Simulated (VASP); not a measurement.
Here is a VASP 6.6.1 calculation.

The input INCAR:

```
SYSTEM = Cu
PREC     = Accurate       ! precision mode
ENCUT    = 520            ! plane-wave cutoff, eV
EDIFF    = 1E-6           ! SCF threshold, eV
ISMEAR   = 0              ! smearing method
SIGMA    = 0.15           ! smearing width, eV
LREAL    = .FALSE.        ! projectors in reciprocal space
LASPH    = .TRUE.         ! aspherical terms in the spheres
NELM     = 80             ! most SCF steps
ALGO     = Fast           ! electronic algorithm
ISIF     = 2              ! what is computed and relaxed
LWAVE    = .FALSE.        ! write WAVECAR
LCHARG   = .FALSE.        ! write CHGCAR
NBANDS   = 18             ! bands
```

Contents of KPOINTS:

```
Automatic mesh
0
G
  21 21 12
  0 0 0
```

Contents of POSCAR:

```
Cu
1.0
    2.4883286535      0.0000000000      0.0000000000
   -1.2441643268      2.1549558269      0.0000000000
    0.0000000000      0.0000000000      4.0637143877
Cu
2
Direct
    0.3653525511      0.7307051023      0.2180095628
    0.6346474489      0.2692948977      0.7819904372
```

Potentials or basis: VASP PAW LDA potentials, release 64 (Cu).

Run with:

```bash
$ cat potpaw_LDA.64/Cu/POTCAR > POTCAR
$ mpirun -np 1 vasp_std > vasp.out
```

(1) What does it give for the band gap on the k mesh?

(2) What does it give for the largest force?

(3) Estimate the pressure.

Results:

(1) zero (bands 11 and 12 overlap by 6.11 eV).

(2) 3.173 eV/Å.

(3) 12.7 GPa.

Caveat: the cell differs from its parent crystal (atoms displaced along several vibrational modes); the stress differs along the axes, from 2 to 23 GPa; forces of over 1 eV/Å act on the atoms, so gaps and moduli don't describe the material at rest.

The LDA single point behind this (2 atoms in its input) took 18 min (wall time) on one MPI rank of Intel Xeon 8259CL. The host was shared with other jobs.
